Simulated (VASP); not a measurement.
# TaP3 (P6_3/mcm) in VASP: notebook, part 2 of 2

VASP 6.6.1.

## Step 4: Relaxation of cell and atoms, PBE

This run uses another cell than the first one, of 17.97 Å³/atom.

Input file INCAR:

```
PREC = Accurate ; ENCUT = 600
EDIFF = 1E-6 ; ISMEAR = 0
SIGMA = 0.1 ; LREAL = F
LASPH = T ; NELM = 60
ALGO = Normal ; ISIF = 3
LWAVE = F ; LCHARG = F
GGA = PE ; IBRION = 2
NSW = 90 ; EDIFFG = -0.04
```

Input file KPOINTS:

```
Automatic mesh
0
Gamma
  6 6 4
```

Input file POSCAR:

```
TaP3
1.0
    5.6852440124      0.0000000000      0.0000000000
   -2.8426220063      4.9235657415      0.0000000000
    0.0000000000      0.0000000000      5.1360341087
Ta P
2 6
Direct
    0.0000000000      0.0000000000      0.0000000000
    0.0000000000      0.0000000000      0.5000000000
    0.3115000000      0.3115000000      0.2500000000
    0.0000000000      0.3115000000      0.7500000000
    0.6885000000      0.0000000000      0.2500000000
    0.6885000000      0.6885000000      0.7500000000
    0.0000000000      0.6885000000      0.2500000000
    0.3115000000      0.0000000000      0.7500000000
```

Potentials or basis: VASP PAW PBE potentials, release 64 (Ta_pv, P).

Launch:

```
$ cat potpaw_PBE.64/Ta_pv/POTCAR potpaw_PBE.64/P/POTCAR > POTCAR
$ mpirun -np 1 vasp_std > vasp.out
```

OUTCAR:

```text
PREC = Accurate
   ENCUT = 600
   EDIFF = 1E-6
   ISMEAR = 0
   LREAL = F
   LASPH = T
   NELM = 60
   ISIF = 3
   GGA = PE
   IBRION = 2
   NSW = 90
   EDIFFG = -0.04

 ion  position               nearest neighbor table
   1  0.000  0.000  0.000-   3 2.19   6 2.19   5 2.19   8 2.19   7 2.19   4 2.19   2 2.57   2 2.57

   2  0.000  0.000  0.500-   3 2.19   6 2.19   5 2.19   8 2.19   7 2.19   4 2.19   1 2.57   1 2.57

   3  0.312  0.312  0.250-   1 2.19   2 2.19
   4  0.000  0.312  0.750-   1 2.19   2 2.19
   5  0.688  0.000  0.250-   1 2.19   2 2.19
   6  0.688  0.688  0.750-   1 2.19   2 2.19
   7  0.000  0.688  0.250-   1 2.19   2 2.19
   8  0.312  0.000  0.750-   1 2.19   2 2.19

  LATTYP: Found a hexagonal cell.
 ALAT       =     5.6852440124
 C/A-ratio  =     0.9033973032

  Lattice vectors:

 A1 = (   5.6852440124,   0.0000000000,   0.0000000000)
 A2 = (  -2.8426220063,   4.9235657415,   0.0000000000)
 A3 = (   0.0000000000,   0.0000000000,   5.1360341087)

Analysis of symmetry for initial positions (statically):
=====================================================================
 Subroutine PRICEL returns:
 Original cell was already a primitive cell.

 Routine SETGRP: Setting up the symmetry group for a
 hexagonal supercell.

 Subroutine GETGRP returns: Found 24 space group operations
 (whereof 12 operations were pure point group operations)
 out of a pool of 24 trial point group operations.

The static configuration has the point symmetry D_3d.
 The point group associated with its full space group is D_6h.

Analysis of symmetry for dynamics (positions and initial velocities):
=====================================================================
 Subroutine PRICEL returns:
 Original cell was already a primitive cell.

 Routine SETGRP: Setting up the symmetry group for a
 hexagonal supercell.

 Subroutine GETGRP returns: Found 24 space group operations
[... 122 lines left out ...]
   PSTRESS=    0.0 pullay stress
   NELECT =      52.0000    total number of electrons
   NUPDOWN=      -1.0000    fix difference up-down
   EMIN   =  10.00;   EMAX   =-10.00  energy-range for DOS
   EFERMI =   0.00;   METHOD = LEGACY
   ISMEAR =     0;   SIGMA  =   0.10  broadening in eV -4-tet -1-fermi 0-gaus
   EFERMI_NEDOS =   21; number of points for ismear=-14 and -15
   IALGO  =     38    algorithm
   IMIX   =      4    mixing-type and parameters
     AMIX     =   0.40;   BMIX     =  1.00
     AMIX_MAG =   1.60;   BMIX_MAG =  1.00
  volume/ion in A,a.u.               =      17.97       121.27
  Fermi-wavevector in a.u.,A,eV,Ry     =   1.166426  2.204225 18.511387  1.360549
  Thomas-Fermi vector in A             =   2.302939
   LORBIT       =      0    0 simple, 1 ext, 2 COOP (PROOUT), +10 PAW based schemes
   GGA     = PE    functional components
   LHFCALC =     F    Hartree Fock is set to
   AEXX    =    0.0000 exact exchange contribution
   IVDW    =     0    specifies the selected vdW correction
   LEPSILON=     F    determine dielectric tensor
   LRPA    =     F    only Hartree local field effects (RPA)
 conjugate gradient relaxation of ions
 non-spin polarized calculation
 Gauss-broadening in eV      SIGMA  =   0.10
  energy-cutoff  :      600.00
  volume of cell :      143.77
 maximum number of plane-waves:      4834
 NGX is ok and might be reduce to    48

--------------------------------------- Ionic step        1  -------------------------------------------

 number of electron      52.0000005 magnetization

 Free energy of the ion-electron system (eV)
  ---------------------------------------------------
  ext. energy  EPLUGINS =         0.00000000
  ---------------------------------------------------
  free energy    TOTEN  =       -43.63798472 eV

  energy without entropy =      -43.60652851  energy(sigma->0) =      -43.62225662

------------------------ aborting loop because EDIFF is reached ----------------------------------------

  FORCE on cell =-STRESS in cart. coord.  units (eV):
  Direction    XX          YY          ZZ          XY          YZ          ZX
  --------------------------------------------------------------------------------------
  -------------------------------------------------------------------------------------
  Total       41.9050203     41.9050203     60.0939066     -0.0000000     -0.0000000     -0.0000000
  in kB      467.0032334    467.0032335    669.7061236     -0.0000000     -0.0000000     -0.0000000
  external PRESSURE =     534.5708635 kB  Pullay stress =       0.0000000 kB
[... 1552 lines left out ...]
     30       5.6812      0.00000
     31       6.7151      0.00000

[... ionic steps 4 to 29 ...]

--------------------------------------- Ionic step       30  -------------------------------------------

 number of electron      52.0000002 magnetization

------------------------ aborting loop because EDIFF is reached ----------------------------------------
[... 79 lines left out ...]
--------------------------------------- Ionic step       32  -------------------------------------------

 number of electron      51.9999994 magnetization

 Free energy of the ion-electron system (eV)
  ---------------------------------------------------
  ext. energy  EPLUGINS =         0.00000000
  ---------------------------------------------------
  free energy    TOTEN  =       -54.36859349 eV

  energy without entropy =      -54.34929708  energy(sigma->0) =      -54.35894529

 E-fermi :   7.6152     XC(G=0): -11.2573

 val. band max:        7.6036510798   @ k =   0.5000  -0.0000   0.2500
 cond. band min:       7.6457268067   @ k =   0.0000   0.0000   0.0000
 fundamental gap:      0.0420757269
 Fermi energy:         7.6151832027
[... 747 lines left out ...]
  FREE ENERGIE OF THE ION-ELECTRON SYSTEM (eV)
  ---------------------------------------------------
  free  energy   TOTEN  =       -54.3685934924 eV

  energy  without entropy=      -54.3492970807  energy(sigma->0) =      -54.35894529

 reached required accuracy - stopping structural energy minimisation
```

CONTCAR:

```text
TaP3
   1.00000000000000
     4.8567065741449786    0.0000000000226289    0.0000000000000000
    -2.4283532871383189    4.2060312719474249    0.0000000000000000
    -0.0000000000000000   -0.0000000000000000    6.5333301067653853
  Ta              P
     2     6
Direct
     0.0000000000000000    0.0000000000000000    0.0000000000000000
     0.0000000000000000    0.0000000000000000    0.5000000000000000
     0.4065143510020408    0.4065143510021395    0.2500000000000000
     0.9999999999999912    0.4065143510022466    0.7500000000000000
     0.5934856489979501    0.0000000000001072    0.2500000000000000
     0.5934856489979592    0.5934856489978607    0.7500000000000000
     0.0000000000000088    0.5934856489977535    0.2500000000000000
     0.4065143510020496    0.9999999999998926    0.7500000000000000

  0.00000000E+00  0.00000000E+00  0.00000000E+00
  0.00000000E+00  0.00000000E+00  0.00000000E+00
  0.00000000E+00  0.00000000E+00  0.00000000E+00
  0.00000000E+00  0.00000000E+00  0.00000000E+00
  0.00000000E+00  0.00000000E+00  0.00000000E+00
  0.00000000E+00  0.00000000E+00  0.00000000E+00
  0.00000000E+00  0.00000000E+00  0.00000000E+00
  0.00000000E+00  0.00000000E+00  0.00000000E+00
```

Wall time 55 min (1 thread of Intel Xeon 8259CL, shared host); peak memory 0.38 GiB.

What came out:

| Quantity | Value |
| --- | --- |
| Free energy | -54.3686 eV |
| Relaxed volume | 16.68 Å³/atom |
| Relaxed cell | a = 4.857 Å, b = 4.857 Å, c = 6.533 Å, α = 90.00°, β = 90.00°, γ = 120.00° |
| Space group after relaxing (to 0.1 Å) | P6_3/mcm (No. 193) |
| Pressure after relaxing | 0.3 GPa |
| Largest force after relaxing | 0.023 eV/Å |
| Band gap on the k mesh | zero (bands 26 and 27 overlap by 0.78 eV) |

Forces in eV/Å, atoms in the order of the input:
```
Ta   0.000  0.000  0.000
Ta   0.000  0.000  0.000
P   -0.011 -0.020  0.000
P    0.011 -0.020  0.000
P    0.023  0.000  0.000
P    0.011  0.020  0.000
P   -0.011  0.020  0.000
P   -0.023  0.000  0.000
```

Final structure:
```
Ta P
1.0
     4.85671    0.00000    0.00000
    -2.42835    4.20603    0.00000
     0.00000    0.00000    6.53333
Ta P
2 6
Direct
  0.00000 0.00000 0.00000
  0.00000 0.00000 0.50000
  0.40651 0.40651 0.25000
  0.00000 0.40651 0.75000
  0.59349 0.00000 0.25000
  0.59349 0.59349 0.75000
  0.00000 0.59349 0.25000
  0.40651 0.00000 0.75000
```

Caveat: a cell axis changed by over 15 % at a fixed basis, so the end point is rough; spin-orbit coupling is left out, which moves the levels of the heavy elements.

## Step 5: Single point, PBE

Input file INCAR:

```
ALGO = Normal ; EDIFF = 1E-6
ENCUT = 520 ; GGA = PE
ISIF = 2 ; ISMEAR = 0
LASPH = T ; LCHARG = F
LREAL = F ; LWAVE = F
NBANDS = 36 ; NELM = 100
PREC = Accurate ; SIGMA = 0.1
```

Input file KPOINTS:

```
k-points
0
Gamma
  12 12 6
```

Input file POSCAR:

```
TaP3
1.0
    4.8746833043      0.0000000000      0.0000000000
   -2.4373416521      4.2215995769      0.0000000000
    0.0000000000      0.0000000000      6.5276484554
Ta P
2 6
Direct
    0.0000000000      0.0000000000      0.0000000000
    0.0000000000      0.0000000000      0.5000000000
    0.4059256739      0.4059256739      0.2500000000
    0.0000000000      0.4059256739      0.7500000000
    0.5940743261      0.0000000000      0.2500000000
    0.5940743261      0.5940743261      0.7500000000
    0.0000000000      0.5940743261      0.2500000000
    0.4059256739      0.0000000000      0.7500000000
```

Launch:

```
$ cat potpaw_PBE.64/Ta_pv/POTCAR potpaw_PBE.64/P/POTCAR > POTCAR
$ mpirun -np 1 vasp_std > vasp.out
```

Run time: 5.9 min. Hardware: 1 thread of Intel Xeon 8259CL, shared host; peak memory 0.43 GiB.

The run converged. Its results:

```
Free energy            : -54.3907 eV
Pressure               : 0.0 GPa
Largest force          : 0.005 eV/Å
Band gap on the k mesh : zero (bands 26 and 27 overlap by 0.98 eV)
```

Forces in eV/Å, atoms in the order of the input:
```
Ta   0.000  0.000  0.000
Ta   0.000  0.000  0.000
P    0.003  0.004  0.000
P   -0.003  0.004  0.000
P   -0.005  0.000  0.000
P   -0.003 -0.004  0.000
P    0.003 -0.004  0.000
P    0.005  0.000  0.000
```

Levels at points of the mesh, in eV from the Fermi level:
```tsv
k point	band 22	band 23	band 24	band 25	band 26	band 27	band 28	band 29	band 30	band 31
(0.00, 0.00, 0.00)	-3.18	-1.29	-1.05	0.11	0.48	0.48	0.85	0.85	1.61	1.61
(0.50, 0.00, 0.00)	-1.71	-1.32	-0.97	-0.97	0.24	0.41	0.43	0.52	0.58	1.21
(0.00, 0.00, 0.50)	-3.18	-1.38	-1.38	-1.38	-1.38	1.40	1.40	1.40	1.40	2.66
(0.50, 0.00, 0.50)	-2.41	-0.75	-0.75	-0.24	-0.24	-0.08	-0.08	0.68	0.68	1.44
```

Caveat: spin-orbit coupling is left out, which moves the levels of the heavy elements.

## Step 6: Summary

```csv
task,cell,k mesh,cutoff (eV),gap on the mesh (eV),pressure (GPa),largest force (eV/Å)
single point,"a = 4.863, b = 4.863, c = 6.550 Å, angles 90.0, 90.0, 120.0°, 8 atoms, atomic positions A",6 × 6 × 4,520,none,0.0,0.01
single point,"a = 5.685, b = 5.685, c = 5.136 Å, angles 90.0, 90.0, 120.0°, 8 atoms, atomic positions B",6 × 6 × 4,520,none,53.4,8.12
relaxation of cell and atoms,"relaxed from a = 5.685, b = 5.685, c = 5.136 Å, angles 90.0, 90.0, 120.0°, 8 atoms, atomic positions B",6 × 6 × 4,600,none,0.3,0.02
single point,"a = 4.875, b = 4.875, c = 6.528 Å, angles 90.0, 90.0, 120.0°, 8 atoms, atomic positions C",12 × 12 × 6,520,none,0.0,0.01
```

Alike in all rows: level PBE; potentials or basis VASP PAW PBE potentials, release 64 (Ta_pv, P); no spin polarisation; smearing gaussian 0.1 eV.

Caveats: spin-orbit coupling is left out, which moves the levels of the heavy elements; the stress differs along the axes, from 47 to 67 GPa (at least some runs); forces of over 1 eV/Å act on the atoms, so gaps and moduli don't describe the material at rest (at least some runs); a cell axis changed by over 15 % at a fixed basis, so the end point is rough (at least some runs).

Absolute energies hang on the potentials; compare differences alone.

The gap in the log of VASP goes by the Fermi energy; the results here count the filled bands.